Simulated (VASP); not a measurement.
# C (Im-3m) in VASP: further runs

Aim: see how the results for C move with the level of theory and the settings. Levels: PBE, LDA, PBEsol, r2SCAN. Tasks: single point, relaxation of cell and atoms.

All numbers are computed with VASP 6.6.1; they aren't measurements. Logs are shortened: lines on timing, memory, paths and dates and some standing lists are left out, and cuts for length are marked.

### Step 1. The cell of the first run

It takes space group Im-3m (No. 229, cubic). Conventional cell: a = 2.368 Å, b = 2.368 Å, c = 2.368 Å, α = 90.00°, β = 90.00°, γ = 90.00°. Within 2.7 Å of C (site symmetry m-3m) lie 14 C at 2.05 to 2.37 Å.

### Step 2. Single point, PBE

The input, INCAR:

```
  ALGO = Normal
  EDIFF = 1E-6
  ENCUT = 520
  GGA = PE
  ISIF = 2
  ISMEAR = -1
  LASPH = True
  LCHARG = False
  LREAL = False
  LWAVE = False
  NBANDS = 8
  NELM = 60
  PREC = Accurate
  SIGMA = 0.03
```

The input, KPOINTS:

```
k-points
0
Gamma
  16 16 16
```

The input, POSCAR:

```
C
1.0
   -1.1840705558      1.1840705558      1.1840705558
    1.1840705558     -1.1840705558      1.1840705558
    1.1840705558      1.1840705558     -1.1840705558
C
1
Direct
    0.0000000000      0.0000000000      0.0000000000
```

Potentials or basis: VASP PAW PBE potentials, release 64 (C).

The run is started by

```console
$ cat potpaw_PBE.64/C/POTCAR > POTCAR
$ mpirun -np 1 vasp_std > vasp.out
```

OUTCAR:

```text
EDIFF = 1E-6
   ENCUT = 520
   GGA = PE
   ISIF = 2
   ISMEAR = -1
   LASPH = True
   LREAL = False
   NELM = 60
   PREC = Accurate

 ion  position               nearest neighbor table
   1  0.000  0.000  0.000-

  LATTYP: Found a body centered cubic cell.
 ALAT       =     2.3681411116

  Lattice vectors:

 A1 = (  -1.1840705558,   1.1840705558,   1.1840705558)
 A2 = (   1.1840705558,  -1.1840705558,   1.1840705558)
 A3 = (   1.1840705558,   1.1840705558,  -1.1840705558)

Analysis of symmetry for initial positions (statically):
=====================================================================
 Subroutine PRICEL returns:
 Original cell was already a primitive cell.

 Routine SETGRP: Setting up the symmetry group for a
 body centered cubic supercell.

 Subroutine GETGRP returns: Found 48 space group operations
 (whereof 48 operations were pure point group operations)
 out of a pool of 48 trial point group operations.

The static configuration has the point symmetry O_h .

Analysis of symmetry for dynamics (positions and initial velocities):
=====================================================================
 Subroutine PRICEL returns:
 Original cell was already a primitive cell.

 Routine SETGRP: Setting up the symmetry group for a
 body centered cubic supercell.

 Subroutine GETGRP returns: Found 48 space group operations
 (whereof 48 operations were pure point group operations)
 out of a pool of 48 trial point group operations.

The dynamic configuration has the point symmetry O_h .

 Subroutine INISYM returns: Found 48 space group operations
 (whereof 48 operations are pure point group operations),
 and found     1 'primitive' translations

----------------------------------------------------------------------------------------

                                     Primitive cell

  volume of cell :       6.6404

  direct lattice vectors                    reciprocal lattice vectors
    -1.184070556  1.184070556  1.184070556     0.000000000  0.422272134  0.422272134
     1.184070556 -1.184070556  1.184070556     0.422272134  0.000000000  0.422272134
     1.184070556  1.184070556 -1.184070556     0.422272134  0.422272134  0.000000000

  length of vectors
     2.050870362  2.050870362  2.050870362     0.597182978  0.597182978  0.597182978

  position of ions in fractional coordinates (direct lattice)
     0.000000000  0.000000000  0.000000000

  ion indices of the primitive-cell ions
   primitive index   ion index
                 1           1

----------------------------------------------------------------------------------------

 KPOINTS: k-points

Automatic generation of k-mesh.
 Grid dimensions read from file:
 generate k-points for:   16   16   16

 Generating k-lattice:

  Cartesian coordinates                     Fractional coordinates (reciprocal lattice)
     0.000000000  0.026392008  0.026392008     0.062500000  0.000000000  0.000000000
     0.026392008  0.000000000  0.026392008     0.000000000  0.062500000  0.000000000
     0.026392008  0.026392008  0.000000000     0.000000000  0.000000000  0.062500000

  Length of vectors
     0.037323936  0.037323936  0.037323936

  Shift w.r.t. Gamma in fractional coordinates (k-lattice)
     0.000000000  0.000000000  0.000000000

 Subroutine IBZKPT returns following result:
 ===========================================

 Found    145 irreducible k-points:

 Following reciprocal coordinates:
            Coordinates               Weight
  0.000000  0.000000  0.000000      1.000000
  0.062500  0.000000  0.000000     12.000000
  0.125000  0.000000  0.000000     12.000000
  0.187500  0.000000  0.000000     12.000000
  0.250000  0.000000  0.000000     12.000000
  0.312500  0.000000  0.000000     12.000000
[... 16 lines left out ...]
  0.187500  0.187500  0.000000     24.000000
  0.250000  0.187500  0.000000     48.000000
 [... further k-points ...]
   k-points           NKPTS =    145   k-points in BZ     NKDIM =    145   number of bands    NBANDS=      8
   number of dos      NEDOS =    301   number of ions     NIONS =      1
   total plane-waves  NPLWV =   4096
   dimension x,y,z NGX =    16 NGY =   16 NGZ =   16
   dimension x,y,z NGXF=    32 NGYF=   32 NGZF=   32
   ions per type =               1
   NGX,Y,Z   is equivalent  to a cutoff of  12.97, 12.97, 12.97 a.u.
   NGXF,Y,Z  is equivalent  to a cutoff of  25.94, 25.94, 25.94 a.u.
 SYSTEM =  unknown system
   PREC   = accura    normal or accurate (medium, high low for compatibility)
   ISTART =      0    job   : 0-new  1-cont  2-samecut
   ICHARG =      2    charge: 1-file 2-atom 10-const
   ISPIN  =      1    spin polarized calculation?
   LNONCOLLINEAR =      F non collinear calculations
   LSORBIT =      F    spin-orbit coupling
   LASPH  =      T    aspherical Exc in radial PAW
   ENCUT  =  520.0 eV  38.22 Ry    6.18 a.u.   3.81  3.81  3.81*2*pi/ulx,y,z
   NELM   =     60;   NELMIN=  2; NELMDL= -5     # of ELM steps
   EDIFF  = 0.1E-05   stopping-criterion for ELM
   LREAL  =      F    real-space projection
   EDIFFG = 0.1E-04   stopping-criterion for IOM
   NSW    =      0    number of steps for IOM
   IBRION =     -1    ionic relax: 0-MD 1-quasi-New 2-CG
   NFREE  =      0    steps in history (QN), initial steepest desc. (CG)
   ISIF   =      2    stress and relaxation
   ISYM   =      2    0-nonsym 1-usesym 2-fastsym
   POTIM  = 0.5000    time-step for ionic-motion
   TEBEG  =    0.0;   TEEND  =   0.0 temperature during run
   PSTRESS=    0.0 pullay stress
   NELECT =       4.0000    total number of electrons
   NUPDOWN=      -1.0000    fix difference up-down
   EMIN   =  10.00;   EMAX   =-10.00  energy-range for DOS
   EFERMI =   0.00;   METHOD = LEGACY
   ISMEAR =    -1;   SIGMA  =   0.03  broadening in eV -4-tet -1-fermi 0-gaus
   EFERMI_NEDOS =   21; number of points for ismear=-14 and -15
   IALGO  =     38    algorithm
   IMIX   =      4    mixing-type and parameters
     AMIX     =   0.40;   BMIX     =  1.00
     AMIX_MAG =   1.60;   BMIX_MAG =  1.00
  volume/ion in A,a.u.               =       6.64        44.81
  Fermi-wavevector in a.u.,A,eV,Ry     =   1.382602  2.612739 26.008746  1.911589
  Thomas-Fermi vector in A             =   2.507278
   LORBIT       =      0    0 simple, 1 ext, 2 COOP (PROOUT), +10 PAW based schemes
   GGA     = PE    functional components
   LHFCALC =     F    Hartree Fock is set to
   AEXX    =    0.0000 exact exchange contribution
   IVDW    =     0    specifies the selected vdW correction
   LEPSILON=     F    determine dielectric tensor
   LRPA    =     F    only Hartree local field effects (RPA)
 non-spin polarized calculation
  energy-cutoff  :      520.00
  volume of cell :        6.64
 maximum number of plane-waves:       188
   NGX =  7   NGY =  7   NGZ =  7

 number of electron       4.0000000 magnetization

 Free energy of the ion-electron system (eV)
  ---------------------------------------------------
  ext. energy  EPLUGINS =         0.00000000
  ---------------------------------------------------
  free energy    TOTEN  =        -4.86690210 eV

  energy without entropy =       -4.86534656  energy(sigma->0) =       -4.86612433

 E-fermi :   8.5833     XC(G=0): -13.1557

 val. band max:        8.5656490738   @ k =  -0.4375   0.4375   0.3125
 cond. band min:       8.5973559786   @ k =  -0.3125   0.3125   0.0625
 fundamental gap:      0.0317069048
 Fermi energy:         8.5832898141

 k-point     1 :       0.0000    0.0000    0.0000
  band No.  band energies     occupation
      1     -11.1095      2.00000
      2      17.7118      0.00000
      3      17.7118      0.00000
      4      17.7118      0.00000
      5      41.9142      0.00000
      6      41.9142      0.00000
      7      41.9142      0.00000
      8      44.2248      0.00000

 k-point     2 :       0.0625    0.0000    0.0000
  band No.  band energies     occupation
      1     -10.9338      2.00000
      2      17.2804      0.00000
      3      17.4668      0.00000
      4      17.6620      0.00000
      5      40.5571      0.00000
      6      40.6930      0.00000
      7      42.5333      0.00000
      8      44.2381      0.00000

 k-point     3 :       0.1250    0.0000    0.0000
  band No.  band energies     occupation
      1     -10.4074      2.00000
      2      16.0075      0.00000
      3      16.8137      0.00000
      4      17.5170      0.00000
      5      37.4786      0.00000
      6      38.5280      0.00000
      7      43.8160      0.00000
      8      44.1939      0.00000

 k-point     4 :       0.1875    0.0000    0.0000
  band No.  band energies     occupation
      1      -9.5321      2.00000
      2      13.9812      0.00000
      3      15.9370      0.00000
      4      17.2944      0.00000
      5      34.8207      0.00000
      6      36.4482      0.00000
      7      43.1776      0.00000
      8      44.1567      0.00000

 k-point     5 :       0.2500    0.0000    0.0000
  band No.  band energies     occupation
      1      -8.3118      2.00000
      2      11.3902      0.00000
      3      15.0224      0.00000
      4      17.0264      0.00000
      5      32.9159      0.00000
      6      34.6772      0.00000
      7      43.1450      0.00000
      8      44.1108      0.00000
[... 177 lines left out ...]
 k-point    22 :       0.4375    0.1250    0.0000
  band No.  band energies     occupation
      1       0.2304      2.00000
      2       0.4048      2.00000
      3      11.3091      0.00000
      4      15.2696      0.00000
      5      31.4076      0.00000
      6      33.1380      0.00000
      7      42.3064      0.00000
      8      46.1342      0.00000

 k-point    23 :       0.1875    0.1875    0.0000
  band No.  band energies     occupation
      1      -6.4068      2.00000
      2       9.9296      0.00000
      3      11.7475      0.00000
      4      15.7461      0.00000
      5      33.0952      0.00000
      6      33.7552      0.00000
      7      42.8069      0.00000
      8      44.0317      0.00000

 k-point    24 :       0.2500    0.1875    0.0000
  band No.  band energies     occupation
      1      -4.6921      2.00000
      2       7.7147      2.00000
      3      10.3055      0.00000
      4      15.3235      0.00000
      5      32.9004      0.00000
      6      33.6463      0.00000
      7      42.0404      0.00000
      8      45.1261      0.00000

 [... further k-points ...]
[... 5 lines left out ...]
  --------------------------------------------------------------------------------------
  -------------------------------------------------------------------------------------
  Total        0.0051475      0.0051475      0.0051475     -0.0000000      0.0000000     -0.0000000
  in kB        1.2419728      1.2419728      1.2419728     -0.0000000      0.0000000     -0.0000000
  external PRESSURE =       1.2419728 kB  Pullay stress =       0.0000000 kB

 VOLUME and BASIS-vectors are now :
 -----------------------------------------------------------------------------
  energy-cutoff  :      520.00
  volume of cell :        6.64
      direct lattice vectors                 reciprocal lattice vectors
    -1.184070556  1.184070556  1.184070556     0.000000000  0.422272134  0.422272134
     1.184070556 -1.184070556  1.184070556     0.422272134  0.000000000  0.422272134
     1.184070556  1.184070556 -1.184070556     0.422272134  0.422272134  0.000000000

 POSITION                                       TOTAL-FORCE (eV/Angst)
 -----------------------------------------------------------------------------------
      0.00000      0.00000      0.00000        -0.000000      0.000000     -0.000000
 -----------------------------------------------------------------------------------
    total drift:                               -0.000000      0.000000     -0.000000

  FREE ENERGIE OF THE ION-ELECTRON SYSTEM (eV)
  ---------------------------------------------------
  free  energy   TOTEN  =        -4.8669021004 eV

  energy  without entropy=       -4.8653465636  energy(sigma->0) =       -4.86612433
```

Run time: 4.8 s. Hardware: 1 thread of Intel Xeon 8259CL, shared host; peak memory 0.11 GiB.

What came out:

| Quantity | Value |
| --- | --- |
| Free energy | -4.8669 eV |
| Pressure | 0.1 GPa |
| Band gap on the k mesh | zero (band 2 reaches 17.71 eV, above the bottom of band 3 at 3.66 eV) |

### Step 3. Single point, LDA

The input, INCAR:

```
SYSTEM = C
PREC     = Accurate       ! precision mode
ENCUT    = 520            ! plane-wave cutoff, eV
EDIFF    = 1E-6           ! SCF threshold, eV
ISMEAR   = -1             ! smearing method
SIGMA    = 0.03           ! smearing width, eV
LREAL    = .FALSE.        ! projectors in reciprocal space
LASPH    = .TRUE.         ! aspherical terms in the spheres
NELM     = 60             ! most SCF steps
ALGO     = Normal         ! electronic algorithm
ISIF     = 2              ! what is computed and relaxed
LWAVE    = .FALSE.        ! write WAVECAR
LCHARG   = .TRUE.         ! write CHGCAR
LELF     = .TRUE.         ! ELF
LVHAR    = .TRUE.       
NBANDS   = 8              ! bands
```

The input, KPOINTS:

```
regular mesh
0
G
  16 16 16
  0 0 0
```

POSCAR is that of step 2.

Potentials or basis: VASP PAW LDA potentials, release 64 (C).

The run is started by

```console
$ cat potpaw_LDA.64/C/POTCAR > POTCAR
$ mpirun -np 1 vasp_std > vasp.out
```

OUTCAR:

```text
SYSTEM = C
   PREC = Accurate
   ENCUT = 520
   EDIFF = 1E-6
   ISMEAR = -1
   LREAL = .FALSE.
   LASPH = .TRUE.
   NELM = 60
   ISIF = 2

 ion  position               nearest neighbor table
   1  0.000  0.000  0.000-

  LATTYP: Found a body centered cubic cell.
 ALAT       =     2.3681411116

  Lattice vectors:

 A1 = (  -1.1840705558,   1.1840705558,   1.1840705558)
 A2 = (   1.1840705558,  -1.1840705558,   1.1840705558)
 A3 = (   1.1840705558,   1.1840705558,  -1.1840705558)

Analysis of symmetry for initial positions (statically):
[... 432 lines left out ...]
      1      -4.5706      2.00000
      2       7.7906      2.00000
      3      10.2874      0.00000
      4      15.2449      0.00000
      5      32.8784      0.00000
      6      33.6355      0.00000
      7      41.9186      0.00000
      8      45.1201      0.00000

 [... further k-points ...]
[... 5 lines left out ...]
  --------------------------------------------------------------------------------------
  -------------------------------------------------------------------------------------
  Total       -0.4541690     -0.4541690     -0.4541690      0.0000000     -0.0000000      0.0000000
  in kB     -109.5810082   -109.5810082   -109.5810082      0.0000000     -0.0000000      0.0000000
  external PRESSURE =    -109.5810082 kB  Pullay stress =       0.0000000 kB

 VOLUME and BASIS-vectors are now :
 -----------------------------------------------------------------------------
  energy-cutoff  :      520.00
  volume of cell :        6.64
      direct lattice vectors                 reciprocal lattice vectors
    -1.184070556  1.184070556  1.184070556     0.000000000  0.422272134  0.422272134
     1.184070556 -1.184070556  1.184070556     0.422272134  0.000000000  0.422272134
     1.184070556  1.184070556 -1.184070556     0.422272134  0.422272134  0.000000000

 POSITION                                       TOTAL-FORCE (eV/Angst)
 -----------------------------------------------------------------------------------
      0.00000      0.00000      0.00000        -0.000000     -0.000000      0.000000
 -----------------------------------------------------------------------------------
    total drift:                                0.000000      0.000000     -0.000000

  FREE ENERGIE OF THE ION-ELECTRON SYSTEM (eV)
  ---------------------------------------------------
  free  energy   TOTEN  =        -5.7674353345 eV

  energy  without entropy=       -5.7660804508  energy(sigma->0) =       -5.76675789
```

stdout:

```text
POSCAR found type information on POSCAR C
 POSCAR found :  1 types and       1 ions
 scaLAPACK will be used
 LDA part: xc-table for (Slater(with rela. corr.)+CA(PZ))
 , standard interpolation
 POSCAR, INCAR and KPOINTS ok, starting setup
 FFT: planning ... GRIDC
 FFT: planning ... GRID_SOFT
 FFT: planning ... GRID
 WAVECAR not read
 entering main loop
```

It took 3.4 s on 1 thread of Intel Xeon 8259CL, shared host; peak memory 0.1 GiB.

Results:

```
Free energy            : -5.7674 eV
Pressure               : -11.0 GPa
Band gap on the k mesh : zero (band 2 reaches 17.60 eV, above the bottom of band 3 at 3.65 eV)
```

### Step 4. Relaxation of cell and atoms, PBE

This run uses another cell than the first one, of 11.12 Å³/atom, 1.675 times its volume.

The input, INCAR:

```
ALGO     = Normal         # electronic algorithm
EDIFF    = 1E-6           # SCF threshold, eV
EDIFFG   = -0.005         # ionic threshold
ENCUT    = 600            # plane-wave cutoff, eV
GGA      = PE             # functional
IBRION   = 2              # ionic algorithm
ISIF     = 3              # what is computed and relaxed
ISMEAR   = -1             # smearing method
LASPH    = T              # aspherical terms in the spheres
LCHARG   = F              # write CHGCAR
LREAL    = F              # projectors in reciprocal space
LWAVE    = F              # write WAVECAR
NELM     = 80             # most SCF steps
NSW      = 100            # ionic steps
PREC     = Accurate       # precision mode
SIGMA    = 0.03           # smearing width, eV
```

The input, KPOINTS:

```
k-points
0
Gamma
  16 16 16
```

The input, POSCAR:

```
C
1.0
   -1.4062500000      1.4062500000      1.4062500000
    1.4062500000     -1.4062500000      1.4062500000
    1.4062500000      1.4062500000     -1.4062500000
C
1
Direct
    0.0000000000      0.0000000000      0.0000000000
```

Potentials or basis: VASP PAW PBE potentials, release 64 (C).

The run is started by

```console
$ cat potpaw_PBE.64/C/POTCAR > POTCAR
$ mpirun -np 1 vasp_std > vasp.out
```

Run time: 70 s. Hardware: 1 thread of Intel Xeon 8259CL, shared host; peak memory 0.13 GiB.

The run converged. Its results:

| Item | Value |
| --- | --- |
| Free energy | -4.8733 eV |
| Relaxed volume | 6.64 Å³/atom |
| Relaxed cell | a = 2.051 Å, b = 2.051 Å, c = 2.051 Å, α = 109.47°, β = 109.47°, γ = 109.47° |
| Space group after relaxing (to 0.05 Å) | Im-3m (No. 229) |
| Energy gained by relaxing | 662.6 meV/atom |
| Ionic steps | 20 |
| Pressure after relaxing | 0.0 GPa |
| Band gap on the k mesh | zero (band 2 reaches 17.70 eV, above the bottom of band 3 at 3.66 eV) |

Step by step:
```csv
step,energy change (eV),largest force (eV/Å),pressure (GPa),volume (Å³)
1,0.0000,0.0000,-31.52,11.12
2,-0.5598,0.0000,-21.17,7.96
3,-0.6606,0.0000,-3.98,6.79
4,-0.6623,0.0000,1.68,6.58
5,-0.6625,0.0000,-0.53,6.66
6,-0.6625,0.0000,-0.51,6.66
7,-0.6625,0.0000,-0.49,6.66
8,-0.6625,0.0000,-0.48,6.66
9,-0.6625,0.0000,-0.48,6.66
10,-0.6625,0.0000,-0.48,6.66
11,-0.6625,0.0000,-0.48,6.66
12,-0.6625,0.0000,-0.48,6.66
13,-0.6625,0.0000,-0.47,6.66
14,-0.6625,0.0000,-0.47,6.66
15,-0.6625,0.0000,-0.45,6.66
16,-0.6625,0.0000,-0.42,6.65
17,-0.6626,0.0000,-0.36,6.65
18,-0.6626,0.0000,-0.14,6.65
19,-0.6626,0.0000,0.21,6.63
20,-0.6626,0.0000,0.00,6.64
```

Final structure:
```
CELL_PARAMETERS angstrom
-1.18410 1.18410 1.18410
1.18410 -1.18410 1.18410
1.18410 1.18410 -1.18410
ATOMIC_POSITIONS crystal
C 0.00000 0.00000 0.00000
```

Levels at points of the mesh, in eV from the Fermi level:
| k point | band 1 | band 2 | band 3 | band 4 | band 5 | band 6 |
| --- | --- | --- | --- | --- | --- | --- |
| (0.00, 0.00, 0.00) | -19.69 | 9.13 | 9.13 | 9.13 | 33.33 | 33.33 |
| (0.50, 0.00, 0.00) | -8.90 | -8.61 | 4.45 | 7.71 | 21.76 | 22.87 |
| (0.50, 0.50, 0.50) | -1.56 | -1.56 | -1.56 | 0.65 | 11.99 | 11.99 |

Caveat: the volume moved by over 15 % at a fixed basis, so the end points are rough.

(Continued in part 2 of 2.)
